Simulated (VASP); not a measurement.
# Nb (P6_3/mmc) in VASP: a series of runs

Runs on Nb. Level: PBEsol. Tasks: single point, relaxation of cell and atoms.

All numbers are computed with VASP 6.6.1; they aren't measurements. Logs are shortened: lines on timing, memory, paths and dates and some standing lists are left out, and cuts for length are marked.

### 1 The cell of the first run

It takes space group P6_3/mmc (No. 194, hexagonal). Conventional cell: a = 2.839 Å, b = 2.839 Å, c = 10.469 Å, α = 90.00°, β = 90.00°, γ = 120.00°. Within 3.6 Å of Nb (site symmetry 3m) lie 10 Nb at 2.70 to 3.02 Å.

This isn't the form of Nb at room conditions, which is bcc.

### 2 Single point, PBEsol

Input file INCAR:

```
SYSTEM = Nb
PREC = Accurate ; ENCUT = 520
EDIFF = 1E-7 ; ISMEAR = 0
SIGMA = 0.1 ; LREAL = .FALSE.
LASPH = .TRUE. ; NELM = 60
ALGO = Fast ; ISIF = 2
LWAVE = .FALSE. ; LCHARG = .TRUE.
GGA = PS ; LELF = .TRUE.
LVHAR = .TRUE. ; NBANDS = 34
```

Input file KPOINTS:

```
Automatic mesh
0
G
  6 6 4
  0 0 0
```

Input file POSCAR:

```
Nb
1.0
    2.8391442884      0.0000000000      0.0000000000
   -1.4195721442      2.4587710788      0.0000000000
    0.0000000000      0.0000000000     10.4689218107
Nb
4
Direct
    0.3333333333      0.6666666667      0.3787831529
    0.6666666667      0.3333333333      0.8787831529
    0.6666666667      0.3333333333      0.6212168471
    0.3333333333      0.6666666667      0.1212168471
```

Potentials or basis: VASP PAW PBE potentials, release 64 (Nb_sv).

On the command line:

```console
cat potpaw_PBE.64/Nb_sv/POTCAR > POTCAR
mpirun -np 1 vasp_std > vasp.out
```

OUTCAR:

```text
SYSTEM = Nb
   PREC = Accurate
   ENCUT = 520
   EDIFF = 1E-7
   ISMEAR = 0
   LREAL = .FALSE.
   LASPH = .TRUE.
   NELM = 60
   ISIF = 2
   GGA = PS

 ion  position               nearest neighbor table
   1  0.333  0.667  0.379-   4 2.70   3 3.02   3 3.02   3 3.02
   2  0.667  0.333  0.879-   3 2.70   4 3.02   4 3.02   4 3.02
   3  0.667  0.333  0.621-   2 2.70   1 3.02   1 3.02   1 3.02
   4  0.333  0.667  0.121-   1 2.70   2 3.02   2 3.02   2 3.02

  LATTYP: Found a hexagonal cell.
 ALAT       =     2.8391442884
 C/A-ratio  =     3.6873510985

  Lattice vectors:

 A1 = (   2.8391442884,   0.0000000000,   0.0000000000)
 A2 = (  -1.4195721442,   2.4587710788,   0.0000000000)
 A3 = (   0.0000000000,   0.0000000000,  10.4689218107)

Analysis of symmetry for initial positions (statically):
=====================================================================
 Subroutine PRICEL returns:
 Original cell was already a primitive cell.

 Routine SETGRP: Setting up the symmetry group for a
 hexagonal supercell.

 Subroutine GETGRP returns: Found 24 space group operations
 (whereof 12 operations were pure point group operations)
 out of a pool of 24 trial point group operations.

The static configuration has the point symmetry D_3d.
 The point group associated with its full space group is D_6h.

Analysis of symmetry for dynamics (positions and initial velocities):
=====================================================================
 Subroutine PRICEL returns:
 Original cell was already a primitive cell.

 Routine SETGRP: Setting up the symmetry group for a
 hexagonal supercell.

 Subroutine GETGRP returns: Found 24 space group operations
 (whereof 12 operations were pure point group operations)
 out of a pool of 24 trial point group operations.

The dynamic configuration has the point symmetry D_3d.
 The point group associated with its full space group is D_6h.

 Subroutine INISYM returns: Found 24 space group operations
 (whereof 12 operations are pure point group operations),
 and found     1 'primitive' translations

----------------------------------------------------------------------------------------

                                     Primitive cell

  volume of cell :      73.0815

  direct lattice vectors                    reciprocal lattice vectors
     2.839144288  0.000000000  0.000000000     0.352218802  0.203353620  0.000000000
    -1.419572144  2.458771079  0.000000000     0.000000000  0.406707240  0.000000000
     0.000000000  0.000000000 10.468921811     0.000000000  0.000000000  0.095520820

  length of vectors
     2.839144288  2.839144288 10.468921811     0.406707240  0.406707240  0.095520820

[... 85 lines left out ...]
   NFREE  =      0    steps in history (QN), initial steepest desc. (CG)
   ISIF   =      2    stress and relaxation
   ISYM   =      2    0-nonsym 1-usesym 2-fastsym
   POTIM  = 0.5000    time-step for ionic-motion
   TEBEG  =    0.0;   TEEND  =   0.0 temperature during run
   PSTRESS=    0.0 pullay stress
   NELECT =      52.0000    total number of electrons
   NUPDOWN=      -1.0000    fix difference up-down
   EMIN   =  10.00;   EMAX   =-10.00  energy-range for DOS
   EFERMI =   0.00;   METHOD = LEGACY
   ISMEAR =     0;   SIGMA  =   0.10  broadening in eV -4-tet -1-fermi 0-gaus
   EFERMI_NEDOS =   21; number of points for ismear=-14 and -15
   IALGO  =     68    algorithm
   IMIX   =      4    mixing-type and parameters
     AMIX     =   0.40;   BMIX     =  1.00
     AMIX_MAG =   1.60;   BMIX_MAG =  1.00
  volume/ion in A,a.u.               =      18.27       123.29
  Fermi-wavevector in a.u.,A,eV,Ry     =   1.461527  2.761885 29.062867  2.136060
  Thomas-Fermi vector in A             =   2.577848
   LORBIT       =      0    0 simple, 1 ext, 2 COOP (PROOUT), +10 PAW based schemes
   GGA     = PS    functional components
   LHFCALC =     F    Hartree Fock is set to
   AEXX    =    0.0000 exact exchange contribution
   IVDW    =     0    specifies the selected vdW correction
   LEPSILON=     F    determine dielectric tensor
   LRPA    =     F    only Hartree local field effects (RPA)
 non-spin polarized calculation
 RMM-DIIS sequential band-by-band and
 Gauss-broadening in eV      SIGMA  =   0.10
  energy-cutoff  :      520.00
  volume of cell :       73.08
 maximum number of plane-waves:      1992
 NGX is ok and might be reduce to    24

 number of electron      51.9999997 magnetization

 Free energy of the ion-electron system (eV)
  ---------------------------------------------------
  ext. energy  EPLUGINS =         0.00000000
  ---------------------------------------------------
  free energy    TOTEN  =       -41.85330048 eV

  energy without entropy =      -41.83369168  energy(sigma->0) =      -41.84349608

 E-fermi :  11.2506     XC(G=0): -12.5167

 val. band max:       11.2412970759   @ k =   0.1667   0.0000   0.2500
 cond. band min:      11.2813426406   @ k =   0.1667   0.1667   0.2500
 fundamental gap:      0.0400455647
 Fermi energy:        11.2505501332

 k-point     1 :       0.0000    0.0000    0.0000
  band No.  band energies     occupation
      1     -43.4734      2.00000
      2     -43.3900      2.00000
      3     -43.3696      2.00000
      4     -43.2842      2.00000
      5     -20.2143      2.00000
      6     -19.6613      2.00000
[... 766 lines left out ...]
     33      13.3743      0.00000
     34      13.3743      0.00000

------------------------ aborting loop because EDIFF is reached ----------------------------------------

  FORCE on cell =-STRESS in cart. coord.  units (eV):
  Direction    XX          YY          ZZ          XY          YZ          ZX
  --------------------------------------------------------------------------------------
  -------------------------------------------------------------------------------------
  Total       -0.0337237     -0.0337237     -0.0646409      0.0000000      0.0000000      0.0000000
  in kB       -0.7393307     -0.7393307     -1.4171315      0.0000000      0.0000000      0.0000000
  external PRESSURE =      -0.9652643 kB  Pullay stress =       0.0000000 kB

 VOLUME and BASIS-vectors are now :
 -----------------------------------------------------------------------------
  energy-cutoff  :      520.00
  volume of cell :       73.08
      direct lattice vectors                 reciprocal lattice vectors
     2.839144288  0.000000000  0.000000000     0.352218802  0.203353620  0.000000000
    -1.419572144  2.458771079  0.000000000     0.000000000  0.406707240  0.000000000
     0.000000000  0.000000000 10.468921811     0.000000000  0.000000000  0.095520820

 POSITION                                       TOTAL-FORCE (eV/Angst)
 -----------------------------------------------------------------------------------
     -0.00000      1.63918      3.96545        -0.000000      0.000000      0.013715
      1.41957      0.81959      9.19991         0.000000     -0.000000      0.013715
      1.41957      0.81959      6.50347         0.000000     -0.000000     -0.013715
     -0.00000      1.63918      1.26901        -0.000000      0.000000     -0.013715
 -----------------------------------------------------------------------------------
    total drift:                               -0.000000      0.000000     -0.000000

  FREE ENERGIE OF THE ION-ELECTRON SYSTEM (eV)
  ---------------------------------------------------
  free  energy   TOTEN  =       -41.8533004820 eV

  energy  without entropy=      -41.8336916821  energy(sigma->0) =      -41.84349608
```

Run time: 75 s. Hardware: 1 thread of Intel Xeon 6975P-C (Granite Rapids), shared host; peak memory 0.21 GiB.

What came out:

| Quantity | Value |
| --- | --- |
| Free energy | -41.8533 eV |
| Pressure | -0.1 GPa |
| Largest force | 0.014 eV/Å |
| Band gap on the k mesh | zero (bands 26 and 27 overlap by 1.19 eV) |

Forces in eV/Å, atoms in the order of the input:
```
Nb   0.000  0.000  0.014
Nb   0.000  0.000  0.014
Nb   0.000  0.000 -0.014
Nb   0.000  0.000 -0.014
```

Caveat: the k points lie up to 0.43 Å⁻¹ apart, too coarse for converged energies and pressures of a metal; the PAW data sets were made with another functional, which shifts forces and pressure a little.

### 3 Single point, PBEsol

This run uses another cell than the first one, of 18.57 Å³/atom.

Input file INCAR:

```
PREC = Accurate ; ENCUT = 520
EDIFF = 1E-6 ; ISMEAR = 0
SIGMA = 0.1 ; LREAL = False
LASPH = True ; NELM = 100
ALGO = Normal ; ISIF = 2
LWAVE = False ; LCHARG = False
GGA = PS ; NBANDS = 34
```

Input file KPOINTS:

```
regular mesh
0
Gamma
  6 6 4
```

Input file POSCAR:

```
Nb
1.0
    3.7323992355      0.0000000000      0.0000000000
   -1.8661996178      3.2323525551      0.0000000000
    0.0000000000      0.0000000000      6.1584587387
Nb
4
Direct
    0.3333333333      0.6666666667      0.4375000000
    0.6666666667      0.3333333333      0.9375000000
    0.6666666667      0.3333333333      0.5625000000
    0.3333333333      0.6666666667      0.0625000000
```

Potentials or basis: VASP PAW PBE potentials, release 64 (Nb_sv).

On the command line:

```console
cat potpaw_PBE.64/Nb_sv/POTCAR > POTCAR
mpirun -np 1 vasp_std > vasp.out
```

Run time: 20 s. Hardware: 1 thread of Intel Xeon 6975P-C (Granite Rapids), shared host; peak memory 0.19 GiB.

The run converged. Its results:

* Free energy: -31.1520 eV
* Pressure: 34.3 GPa
* Largest force: 0.882 eV/Å
* Band gap on the k mesh: zero (bands 26 and 27 overlap by 1.30 eV)

Forces in eV/Å, atoms in the order of the input:
```
Nb   0.000  0.000 -0.882
Nb   0.000  0.000 -0.882
Nb   0.000  0.000  0.882
Nb   0.000  0.000  0.882
```

Stress tensor (GPa, compression positive):
```
37.15  0.00  0.00
 0.00 37.15  0.00
 0.00  0.00 28.70
```

Levels at points of the mesh, in eV from the Fermi level:
| k point | band 24 | band 25 | band 26 | band 27 | band 28 | band 29 |
| --- | --- | --- | --- | --- | --- | --- |
| (0.00, 0.00, 0.00) | -1.25 | -1.25 | -1.01 | 0.36 | 0.36 | 1.56 |
| (0.50, 0.00, 0.00) | -0.76 | -0.07 | 0.80 | 0.92 | 1.07 | 1.52 |
| (0.00, 0.00, 0.50) | -1.02 | -1.02 | -1.02 | -0.50 | -0.50 | 0.50 |
| (0.50, 0.00, 0.50) | -1.25 | -0.82 | -0.82 | 0.03 | 0.03 | 1.84 |

Caveat: the stress differs along the axes, from 29 to 37 GPa; the PAW data sets were made with another functional, which shifts forces and pressure a little.

### 4 Single point, PBEsol

This run uses another cell than the first one, of 18.36 Å³/atom.

Input file INCAR:

```
PREC     = Accurate       # precision mode
ENCUT    = 520            # plane-wave cutoff, eV
EDIFF    = 1E-6           # SCF threshold, eV
ISMEAR   = 0              # smearing method
SIGMA    = 0.1            # smearing width, eV
LREAL    = False          # projectors in reciprocal space
LASPH    = True           # aspherical terms in the spheres
NELM     = 80             # most SCF steps
ALGO     = Normal         # electronic algorithm
ISIF     = 2              # what is computed and relaxed
LWAVE    = False          # write WAVECAR
LCHARG   = False          # write CHGCAR
GGA      = PS             # functional
NBANDS   = 34             # bands
```

Input file KPOINTS:

```
regular mesh
0
Gamma
  9 9 2
```

Input file POSCAR:

```
Nb
1.0
    2.8226308445      0.0000000000      0.0000000000
   -1.4113154223      2.4444700169      0.0000000000
    0.0000000000      0.0000000000     10.6442539468
Nb
4
Direct
    0.3333333333      0.6666666667      0.3792078841
    0.6666666667      0.3333333333      0.8792078841
    0.6666666667      0.3333333333      0.6207921159
    0.3333333333      0.6666666667      0.1207921159
```

On the command line:

```console
cat potpaw_PBE.64/Nb_sv/POTCAR > POTCAR
mpirun -np 1 vasp_std > vasp.out
```

It took 24 s on 1 thread of Intel Xeon 6975P-C (Granite Rapids), shared host; peak memory 0.21 GiB.

The run converged. Its results:

```
Free energy            : -41.7676 eV
Pressure               : -0.3 GPa
Largest force          : 0.005 eV/Å
Band gap on the k mesh : zero (bands 26 and 27 overlap by 0.87 eV)
```

Forces in eV/Å, atoms in the order of the input:
```
Nb   0.000  0.000  0.005
Nb   0.000  0.000  0.005
Nb   0.000  0.000 -0.005
Nb   0.000  0.000 -0.005
```

Levels at points of the mesh, in eV from the Fermi level:
| k point | band 22 | band 23 | band 24 | band 25 | band 26 | band 27 | band 28 | band 29 | band 30 | band 31 |
| --- | --- | --- | --- | --- | --- | --- | --- | --- | --- | --- |
| (0.00, 0.00, 0.00) | -2.24 | -0.58 | 0.11 | 0.11 | 0.16 | 0.31 | 0.31 | 0.44 | 0.44 | 0.67 |
| (0.00, 0.00, 0.50) | -2.09 | -0.33 | -0.33 | 0.19 | 0.19 | 0.19 | 0.19 | 0.57 | 0.57 | 0.57 |

Caveat: the PAW data sets were made with another functional, which shifts forces and pressure a little.

### 5 Relaxation of cell and atoms, PBEsol

This run uses another cell than the first one, of 18.57 Å³/atom.

Input file INCAR:

```
SYSTEM = Nb
ALGO = Normal
EDIFF = 1E-6
EDIFFG = -0.04
ENCUT = 600
GGA = PS
IBRION = 2
ISIF = 3
ISMEAR = 0
LASPH = .TRUE.
LCHARG = .FALSE.
LREAL = .FALSE.
LWAVE = .FALSE.
NELM = 100
NSW = 90
PREC = Accurate
SIGMA = 0.1
```

Input file KPOINTS:

```
k-points
0
G
  6 6 4
  0 0 0
```

Input file POSCAR:

```
Nb
1.0
    3.7323992355      0.0000000000      0.0000000000
   -1.8661996178      3.2323525551      0.0000000000
    0.0000000000      0.0000000000      6.1584587387
Nb
4
Direct
    0.3333333333      0.6666666667      0.4375000000
    0.6666666667      0.3333333333      0.9375000000
    0.6666666667      0.3333333333      0.5625000000
    0.3333333333      0.6666666667      0.0625000000
```

On the command line:

```console
cat potpaw_PBE.64/Nb_sv/POTCAR > POTCAR
mpirun -np 1 vasp_std > vasp.out
```

Wall time 18 min (1 thread of Intel Xeon 6975P-C (Granite Rapids), shared host); peak memory 0.22 GiB.

Results (log left out):

```
Free energy                           : -41.4812 eV
Relaxed volume                        : 18.49 Å³/atom
Relaxed cell                          : a = 3.049 Å, b = 3.049 Å, c = 9.187 Å, α = 90.00°, β = 90.00°, γ = 120.00°
Space group after relaxing (to 0.1 Å) : P6_3/mmc (No. 194)
Pressure after relaxing               : 0.0 GPa
Largest force after relaxing          : 0.025 eV/Å
Band gap on the k mesh                : zero (bands 26 and 27 overlap by 0.08 eV)
```

Forces on the atoms (eV/Å):
```
Nb   0.000  0.000 -0.025
Nb   0.000  0.000 -0.025
Nb   0.000  0.000  0.025
Nb   0.000  0.000  0.025
```

Stress tensor (GPa, compression positive):
```
-0.07  0.00  0.00
 0.00 -0.07  0.00
 0.00  0.00  0.13
```

Final structure:
```
CELL_PARAMETERS angstrom
3.04904 0.00000 0.00000
-1.52452 2.64054 0.00000
0.00000 0.00000 9.18658
ATOMIC_POSITIONS crystal
Nb 0.33333 0.66667 0.38266
Nb 0.66667 0.33333 0.88266
Nb 0.66667 0.33333 0.61734
Nb 0.33333 0.66667 0.11734
```

Levels at points of the mesh, in eV from the Fermi level:
| k point | band 24 | band 25 | band 26 | band 27 | band 28 | band 29 |
| --- | --- | --- | --- | --- | --- | --- |
| (0.00, 0.00, 0.00) | -0.56 | -0.54 | -0.54 | 0.23 | 0.23 | 0.56 |
| (0.50, 0.00, 0.00) | -1.05 | -0.78 | -0.65 | 1.21 | 1.53 | 1.62 |
| (0.00, 0.00, 0.50) | -0.29 | -0.29 | -0.29 | -0.07 | -0.07 | -0.07 |
| (0.50, 0.00, 0.50) | -0.97 | -0.42 | -0.42 | 0.91 | 0.91 | 2.63 |

Caveat: a cell axis changed by over 15 % at a fixed basis, so the end point is rough; the PAW data sets were made with another functional, which shifts forces and pressure a little.

### 6 Relaxation of cell and atoms, PBEsol

Input file INCAR:

```
PREC = Accurate
ENCUT = 600
EDIFF = 1E-7
ISMEAR = 0
SIGMA = 0.1
LREAL = False
LASPH = True
NELM = 100
ALGO = Fast
ISIF = 3
LWAVE = False
LCHARG = False
GGA = PS
IBRION = 2
NSW = 90
EDIFFG = -0.04
```

Input file KPOINTS:

```
regular mesh
0
Gamma
  9 9 2
```

Input file POSCAR:

```
Nb
1.0
    2.8391442884      0.0000000000      0.0000000000
   -1.4195721442      2.4587710788      0.0000000000
    0.0000000000      0.0000000000     10.4689218107
Nb
4
Direct
    0.3333333333      0.6666666667      0.3787831529
    0.6666666667      0.3333333333      0.8787831529
    0.6666666667      0.3333333333      0.6212168471
    0.3333333333      0.6666666667      0.1212168471
```

Potentials or basis: VASP PAW PBE potentials, release 64 (Nb_sv).

On the command line:

```console
cat potpaw_PBE.64/Nb_sv/POTCAR > POTCAR
mpirun -np 1 vasp_std > vasp.out
```

Run time: 6.5 min. Hardware: 1 thread of Intel Xeon 6975P-C (Granite Rapids), shared host; peak memory 0.24 GiB.

It converged, with:

| Quantity | Value |
| --- | --- |
| Free energy | -41.7681 eV |
| Relaxed volume | 18.33 Å³/atom |
| Relaxed cell | a = 2.822 Å, b = 2.822 Å, c = 10.633 Å, α = 90.00°, β = 90.00°, γ = 120.00° |
| Space group after relaxing (to 0.1 Å) | P6_3/mmc (No. 194) |
| Energy gained by relaxing | 2.9 meV/atom |
| Ionic steps | 5 |
| Pressure after relaxing | 0.1 GPa |
| Largest force after relaxing | 0.011 eV/Å |
| Band gap on the k mesh | zero (bands 26 and 27 overlap by 0.87 eV) |

Forces in eV/Å, atoms in the order of the input:
```
Nb   0.000  0.000 -0.011
Nb   0.000  0.000 -0.011
Nb   0.000  0.000  0.011
Nb   0.000  0.000  0.011
```

Stress tensor (GPa, compression positive):
```
0.03 0.00 0.00
0.00 0.03 0.00
0.00 0.00 0.11
```

The path:
| step | energy change (eV) | largest force (eV/Å) | pressure (GPa) | volume (Å³) |
| --- | --- | --- | --- | --- |
| 1 | 0.0000 | 0.0751 | 0.46 | 73.08 |
| 2 | -0.0094 | 0.0168 | -0.65 | 73.64 |
| 3 | -0.0097 | 0.0101 | -0.83 | 73.71 |
| 4 | -0.0089 | 0.0298 | 1.15 | 72.87 |
| 5 | -0.0114 | 0.0107 | 0.05 | 73.31 |

Final structure:
```
Nb
1.0
     2.82159    0.00000    0.00000
    -1.41080    2.44357    0.00000
     0.00000    0.00000   10.63313
Nb
4
Direct
  0.33333 0.66667 0.37926
  0.66667 0.33333 0.87926
  0.66667 0.33333 0.62074
  0.33333 0.66667 0.12074
```

Levels at points of the mesh, in eV from the Fermi level:
| k point | band 22 | band 23 | band 24 | band 25 | band 26 | band 27 | band 28 | band 29 | band 30 | band 31 |
| --- | --- | --- | --- | --- | --- | --- | --- | --- | --- | --- |
| (0.00, 0.00, 0.00) | -2.24 | -0.57 | 0.11 | 0.11 | 0.17 | 0.31 | 0.31 | 0.44 | 0.44 | 0.67 |
| (0.00, 0.00, 0.50) | -2.09 | -0.33 | -0.33 | 0.19 | 0.19 | 0.19 | 0.19 | 0.57 | 0.57 | 0.57 |

Caveat: the PAW data sets were made with another functional, which shifts forces and pressure a little.

### 7 Summary

```csv
task,cell,k mesh,cutoff (eV),gap on the mesh (eV),pressure (GPa),relaxed volume (Å³/atom),largest force (eV/Å)
single point,"a = 2.839, b = 2.839, c = 10.469 Å, angles 90.0, 90.0, 120.0°, 4 atoms, atomic positions A",6 × 6 × 4,520,none,-0.1,-,0.01
single point,"a = 3.732, b = 3.732, c = 6.158 Å, angles 90.0, 90.0, 120.0°, 4 atoms, atomic positions B",6 × 6 × 4,520,none,34.3,-,0.88
single point,"a = 2.823, b = 2.823, c = 10.644 Å, angles 90.0, 90.0, 120.0°, 4 atoms, atomic positions C",9 × 9 × 2,520,none,-0.3,-,0.01
relaxation of cell and atoms,"relaxed from a = 3.732, b = 3.732, c = 6.158 Å, angles 90.0, 90.0, 120.0°, 4 atoms, atomic positions B",6 × 6 × 4,600,none,0.0,18.49,0.02
relaxation of cell and atoms,"relaxed from a = 2.839, b = 2.839, c = 10.469 Å, angles 90.0, 90.0, 120.0°, 4 atoms, atomic positions A",9 × 9 × 2,600,none,0.1,18.33,0.01
```

Alike in all rows: level PBEsol; potentials or basis VASP PAW PBE potentials, release 64 (Nb_sv); no spin polarisation; smearing gaussian 0.1 eV.

Caveats: some runs use coarse meshes; the PAW data sets were made with another functional, which shifts forces and pressure a little; the stress differs along the axes, from 29 to 37 GPa (at least some runs); a cell axis changed by over 15 % at a fixed basis, so the end point is rough (at least some runs).

Total energies depend on the potentials used, so only differences within one code and one set of settings carry meaning.

The gap in the log of VASP goes by the Fermi energy; the results here count the filled bands.